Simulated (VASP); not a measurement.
# GaP (F-43m) in VASP: a series of runs, part 3 of 3

VASP 6.6.1.

## 5. Elastic constants, PBE

Input file INCAR:

```
SYSTEM = GaP
PREC = Accurate ; ENCUT = 600
EDIFF = 1E-8 ; ISMEAR = -1
SIGMA = 0.05 ; LREAL = .FALSE.
LASPH = .TRUE. ; NELM = 100
ALGO = Normal ; ISIF = 3
LWAVE = .FALSE. ; LCHARG = .FALSE.
GGA = PE ; IBRION = 6
NFREE = 2 ; POTIM = 0.015
NSW = 1
```

Input file KPOINTS:

```
regular mesh
0
G
  6 6 6
  0 0 0
```

Input file POSCAR:

```
GaP
1.0
    0.0000000000      2.7252500000      2.7252500000
    2.7252500000      0.0000000000      2.7252500000
    2.7252500000      2.7252500000      0.0000000000
Ga P
1 1
Direct
    0.0000000000      0.0000000000      0.0000000000
    0.7500000000      0.7500000000      0.7500000000
```

Potentials or basis: VASP PAW PBE potentials, release 64 (Ga_d, P).

Started as:

```
$ cat potpaw_PBE.64/Ga_d/POTCAR potpaw_PBE.64/P/POTCAR > POTCAR
$ mpirun -np 1 vasp_std > vasp.out
```

OUTCAR:

```text
SYSTEM = GaP
   PREC = Accurate
   ENCUT = 600
   EDIFF = 1E-8
   ISMEAR = -1
   LREAL = .FALSE.
   LASPH = .TRUE.
   NELM = 100
   ISIF = 3
   GGA = PE
   IBRION = 6
   NFREE = 2
   POTIM = 0.015
   NSW = 1

 ion  position               nearest neighbor table
   1  0.000  0.000  0.000-   2 2.36   2 2.36   2 2.36   2 2.36
   2  0.750  0.750  0.750-   1 2.36   1 2.36   1 2.36   1 2.36

  LATTYP: Found a face centered cubic cell.
 ALAT       =     5.4505000000

  Lattice vectors:

 A1 = (   0.0000000000,   2.7252500000,   2.7252500000)
 A2 = (   2.7252500000,   0.0000000000,   2.7252500000)
 A3 = (   2.7252500000,   2.7252500000,   0.0000000000)

Analysis of symmetry for initial positions (statically):
[... 5 lines left out ...]
 face centered cubic supercell.

 Subroutine GETGRP returns: Found 24 space group operations
 (whereof 24 operations were pure point group operations)
 out of a pool of 48 trial point group operations.

The static configuration has the point symmetry T_d .

Analysis of symmetry for dynamics (positions and initial velocities):
[... 5 lines left out ...]
 face centered cubic supercell.

 Subroutine GETGRP returns: Found 24 space group operations
[... 732 lines left out ...]
  -------------------------------------------------------------------------------------
  Total        0.6289926      0.6314856      0.6314856      0.0000000     -0.1155513      0.0000000
  in kB       24.8947105     24.9933799     24.9933799      0.0000000     -4.5733685      0.0000000
  external PRESSURE =      24.9604901 kB  Pullay stress =       0.0000000 kB
[... 17 lines left out ...]
  FREE ENERGIE OF THE ION-ELECTRON SYSTEM (eV)
  ---------------------------------------------------
  free  energy   TOTEN  =        -9.1011805683 eV

  energy  without entropy=       -9.1011805626  energy(sigma->0) =       -9.10118057

 INTERNAL STRAIN TENSORS FROM STRAINED CELLS
 ============================================

 INTERNAL STRAIN TENSOR FOR ION    1 for displacements in x,y,z  (eV/Angst):
          X           Y           Z          XY          YZ          ZX
  --------------------------------------------------------------------------------
  x    -0.00000    -0.00000     0.00000     0.00000    -7.71010     0.00000
  y    -0.00000    -0.00000     0.00000     0.00000     0.00000    -7.71019
  z    -0.00000    -0.00000     0.00000    -7.70981     0.00000     0.00000

 INTERNAL STRAIN TENSORS FROM DISPLACED ATOMS
 ============================================

 INTERNAL STRAIN TENSOR FOR ION    1 for displacements in x,y,z  (eV/Angst):
          X           Y           Z          XY          YZ          ZX
  --------------------------------------------------------------------------------
  x    -0.00000    -0.00000    -0.00000     0.00000    -7.70665     0.00000
  y     0.00000    -0.00000     0.00000     0.00000     0.00000    -7.70665
  z    -0.00000    -0.00000    -0.00000    -7.70665     0.00000     0.00000

 INTERNAL STRAIN TENSOR FOR ION    2 for displacements in x,y,z  (eV/Angst):
          X           Y           Z          XY          YZ          ZX
  --------------------------------------------------------------------------------
  x    -0.00000    -0.00000    -0.00000     0.00000     7.70560     0.00000
  y    -0.00000     0.00000    -0.00000     0.00000     0.00000     7.70560
  z    -0.00000    -0.00000    -0.00000     7.70560     0.00000     0.00000

 Eigenvectors and eigenvalues of the dynamical matrix
 ----------------------------------------------------

   1 f  =   10.692167 THz    67.180864 2PiTHz  356.652285 cm-1    44.219228 meV
             X         Y         Z           dx          dy          dz
      0.000000  0.000000  0.000000     0.000000    0.554667    0.000000
      4.087875  4.087875  4.087875     0.000000   -0.832073    0.000000
[... 21 lines left out ...]
   6 f/i=    0.000685 THz     0.004302 2PiTHz    0.022837 cm-1     0.002831 meV
             X         Y         Z           dx          dy          dz
      0.000000  0.000000  0.000000     0.365663    0.723307   -0.188314
      4.087875  4.087875  4.087875     0.243754    0.482163   -0.125531

--------------------------------------------------------------------------------------------------------

 ELASTIC MODULI CONTR FROM IONIC RELAXATION (kBar)
 Direction    XX          YY          ZZ          XY          YZ          ZX
 --------------------------------------------------------------------------------
 XX          -0.0000      0.0000     -0.0000     -0.0000     -0.0000      0.0000
 YY           0.0000     -0.0000      0.0000     -0.0000     -0.0000     -0.0000
 ZZ          -0.0000      0.0000     -0.0000     -0.0000     -0.0000      0.0000
 XY          -0.0000     -0.0000     -0.0000   -234.2737      0.0000      0.0000
 YZ          -0.0000     -0.0000     -0.0000      0.0000   -234.2737      0.0000
 ZX           0.0000     -0.0000      0.0000      0.0000      0.0000   -234.2737
 --------------------------------------------------------------------------------

 TOTAL ELASTIC MODULI (kBar)
 Direction    XX          YY          ZZ          XY          YZ          ZX
 --------------------------------------------------------------------------------
 XX        1341.4532    605.9055    605.9055      0.0000     -0.0000      0.0000
 YY         605.9055   1341.4532    605.9055     -0.0000     -0.0000      0.0000
 ZZ         605.9055    605.9055   1341.4532     -0.0000     -0.0000     -0.0000
 XY           0.0000     -0.0000     -0.0000    672.7117     -0.0000      0.0000
 YZ          -0.0000     -0.0000     -0.0000     -0.0000    672.7117     -0.0000
 ZX           0.0000      0.0000     -0.0000      0.0000     -0.0000    672.7117
 --------------------------------------------------------------------------------
```

stdout:

```text
POSCAR found type information on POSCAR GaP
 POSCAR found :  2 types and       2 ions
 scaLAPACK will be used
 LDA part: xc-table for (Slater+PW92), standard interpolation
 POSCAR, INCAR and KPOINTS ok, starting setup
 FFT: planning ... GRIDC
 FFT: planning ... GRID_SOFT
 FFT: planning ... GRID
 WAVECAR not read
 entering main loop
 Found     2 degrees of freedom:
 Adding 6 more for cell shape distortion
 Finite differences POTIM= 0.01500 DOF=   8
 bond charge predicted
 Finite differences progress:
 bond charge predicted
 Finite differences progress:
 bond charge predicted
 Finite differences progress:
 bond charge predicted
 Finite differences progress:
 bond charge predicted
 Finite differences progress:
 bond charge predicted
 Finite differences progress:
 bond charge predicted
 Finite differences progress:
 bond charge predicted
 Finite differences progress:
 bond charge predicted
 Finite differences progress:
 bond charge predicted
 Finite differences progress:
 bond charge predicted
 Finite differences progress:
 bond charge predicted
 Finite differences progress:
 bond charge predicted
 Finite differences progress:
 bond charge predicted
 Finite differences progress:
 bond charge predicted
 Finite differences progress:
 bond charge predicted
 Finite differences progress:
```

Run time: 9.4 min. Hardware: 1 thread of AMD EPYC 7R43 (Zen 3), shared host; peak memory 0.19 GiB.

What came out:

* Elastic constants C11, C12, C44: 137, 63, 67 GPa
* Voigt bulk modulus: 88 GPa
* Highest phonon frequency at Γ, LO-TO splitting left out: 357 cm⁻¹

Phonon frequencies in cm⁻¹ (negative: imaginary):
| q point | frequencies |
| --- | --- |
| (0.000, 0.000, 0.000) | 0 0 0 357 357 357 |

Elastic tensor in Voigt notation (GPa, in the Cartesian axes of the cell as first typed):
```
137  63  63   0   0   0
 63 137  63   0   0   0
 63  63 137   0   0   0
  0   0   0  67   0   0
  0   0   0   0  67   0
  0   0   0   0   0  67
```

Clamped-ion elastic tensor (GPa):
```
137  63  63   0   0   0
 63 137  63   0   0   0
 63  63 137   0   0   0
  0   0   0  91   0   0
  0   0   0   0  91   0
  0   0   0   0   0  91
```

Pressure term: the cell is under a pressure of 2.5 GPa, the mean of the first three numbers on the first "in kB" line of OUTCAR. That line isn't among those quoted here. With IBRION = 6, VASP's tables follow a convention in which the nine constants of the upper-left block (C11, C12, …, C33) lack the cell's pressure, while stability, moduli and sound speeds follow from the slopes of stress against strain, which include it. So 2.5 GPa was added to those nine, and the others, such as C44, are unchanged. That makes C11 137 GPa in place of 134, and the Voigt bulk modulus 88 GPa in place of 85. The table in the OUTCAR excerpt is as VASP printed it.

Caveat: the cell is under stress, which shifts elastic constants.

## 6. Elastic constants, PBEsol

Input file INCAR:

```
ALGO     = Normal         # electronic algorithm
EDIFF    = 1E-8           # SCF threshold, eV
ENCUT    = 600            # plane-wave cutoff, eV
GGA      = PS             # functional
IBRION   = 6              # ionic algorithm
ISIF     = 3              # what is computed and relaxed
ISMEAR   = -1             # smearing method
LASPH    = T              # aspherical terms in the spheres
LCHARG   = T              # write CHGCAR
LREAL    = F              # projectors in reciprocal space
LWAVE    = F              # write WAVECAR
NBANDS   = 16             # bands
NELM     = 60             # most SCF steps
NFREE    = 2            
NSW      = 1              # ionic steps
POTIM    = 0.015          # step
PREC     = Accurate       # precision mode
SIGMA    = 0.05           # smearing width, eV
```

Input file KPOINTS:

```
k-points
0
Gamma
  6 6 6
```

POSCAR is that of step 5.

Potentials or basis: VASP PAW PBE potentials, release 64 (Ga_d, P).

Started as:

```
$ cat potpaw_PBE.64/Ga_d/POTCAR potpaw_PBE.64/P/POTCAR > POTCAR
$ mpirun -np 1 vasp_std > vasp.out
```

OUTCAR:

```text
EDIFF = 1E-8
   ENCUT = 600
   GGA = PS
   IBRION = 6
   ISIF = 3
   ISMEAR = -1
   LASPH = T
   LREAL = F
   NELM = 60
   NFREE = 2
   NSW = 1
   POTIM = 0.015
   PREC = Accurate

 ion  position               nearest neighbor table
   1  0.000  0.000  0.000-   2 2.36   2 2.36   2 2.36   2 2.36
   2  0.750  0.750  0.750-   1 2.36   1 2.36   1 2.36   1 2.36

  LATTYP: Found a face centered cubic cell.
 ALAT       =     5.4505000000

  Lattice vectors:

 A1 = (   0.0000000000,   2.7252500000,   2.7252500000)
 A2 = (   2.7252500000,   0.0000000000,   2.7252500000)
 A3 = (   2.7252500000,   2.7252500000,   0.0000000000)
[... 1334 lines left out ...]
          X           Y           Z          XY          YZ          ZX
  --------------------------------------------------------------------------------
  x    -0.00000    -0.00000    -0.00000     0.00000    -7.27472     0.00000
  y    -0.00000    -0.00000    -0.00000     0.00000     0.00000    -7.27472
  z    -0.00000    -0.00000    -0.00000    -7.27472     0.00000     0.00000

 INTERNAL STRAIN TENSOR FOR ION    2 for displacements in x,y,z  (eV/Angst):
          X           Y           Z          XY          YZ          ZX
  --------------------------------------------------------------------------------
  x     0.00000     0.00000     0.00000     0.00000     7.27500     0.00000
  y     0.00000     0.00000     0.00000     0.00000     0.00000     7.27500
  z     0.00000     0.00000     0.00000     7.27500     0.00000     0.00000

 Eigenvectors and eigenvalues of the dynamical matrix
 ----------------------------------------------------

   1 f  =   10.584016 THz    66.501334 2PiTHz  353.044771 cm-1    43.771953 meV
             X         Y         Z           dx          dy          dz
      0.000000  0.000000  0.000000    -0.554631    0.000000    0.000000
      4.087875  4.087875  4.087875     0.832096   -0.000000    0.000000
[... 21 lines left out ...]
   6 f/i=    0.000225 THz     0.001412 2PiTHz    0.007497 cm-1     0.000929 meV
             X         Y         Z           dx          dy          dz
      0.000000  0.000000  0.000000     0.098612   -0.516624   -0.644794
      4.087875  4.087875  4.087875     0.065729   -0.344354   -0.429786

--------------------------------------------------------------------------------------------------------

 ELASTIC MODULI CONTR FROM IONIC RELAXATION (kBar)
 Direction    XX          YY          ZZ          XY          YZ          ZX
 --------------------------------------------------------------------------------
 XX          -0.0000     -0.0000     -0.0000     -0.0000     -0.0000     -0.0000
 YY          -0.0000     -0.0000     -0.0000     -0.0000     -0.0000     -0.0000
 ZZ          -0.0000     -0.0000     -0.0000     -0.0000     -0.0000     -0.0000
 XY          -0.0000     -0.0000     -0.0000   -213.0821      0.0000     -0.0000
 YZ          -0.0000     -0.0000     -0.0000      0.0000   -213.0821      0.0000
 ZX          -0.0000     -0.0000     -0.0000     -0.0000      0.0000   -213.0821
 --------------------------------------------------------------------------------

 TOTAL ELASTIC MODULI (kBar)
 Direction    XX          YY          ZZ          XY          YZ          ZX
 --------------------------------------------------------------------------------
 XX        1327.6792    579.2278    579.2278      0.0000      0.0000     -0.0000
 YY         579.2278   1327.6792    579.2278      0.0000     -0.0000     -0.0000
 ZZ         579.2278    579.2278   1327.6792     -0.0000     -0.0000     -0.0000
 XY           0.0000      0.0000     -0.0000    670.3829      0.0000     -0.0000
 YZ           0.0000     -0.0000     -0.0000      0.0000    670.3829      0.0000
 ZX          -0.0000     -0.0000     -0.0000     -0.0000      0.0000    670.3829
 --------------------------------------------------------------------------------
```

Run time: 3.3 min. Hardware: 1 thread of Intel Xeon 6975P-C (Granite Rapids), shared host; peak memory 0.24 GiB.

Results:

| Quantity | Value |
| --- | --- |
| Elastic constants C11, C12, C44 | 132, 57, 67 GPa |
| Voigt bulk modulus | 82 GPa |
| Highest phonon frequency at Γ, LO-TO splitting left out | 353 cm⁻¹ |

Phonon frequencies in cm⁻¹ (negative: imaginary):
```csv
q point,frequencies
"(0.000, 0.000, 0.000)",0 0 0 353 353 353
```

Elastic tensor in Voigt notation (GPa, in the Cartesian axes of the cell as first typed):
```
132  57  57   0   0   0
 57 132  57   0   0   0
 57  57 132   0   0   0
  0   0   0  67   0   0
  0   0   0   0  67   0
  0   0   0   0   0  67
```

Clamped-ion elastic tensor (GPa):
```
132  57  57   0   0   0
 57 132  57   0   0   0
 57  57 132   0   0   0
  0   0   0  88   0   0
  0   0   0   0  88   0
  0   0   0   0   0  88
```

Pressure term: here the cell is under a tension of 0.60 GPa (a pressure of −0.60 GPa), so 0.60 GPa was taken from the nine constants of the upper-left block (C11, C12, …, C33). That makes C11 132 GPa in place of 133, and the Voigt bulk modulus 82 GPa in place of 83. The table in the OUTCAR excerpt is as VASP printed it.

Caveat: the PAW data sets were made with another functional, which shifts forces and pressure a little.
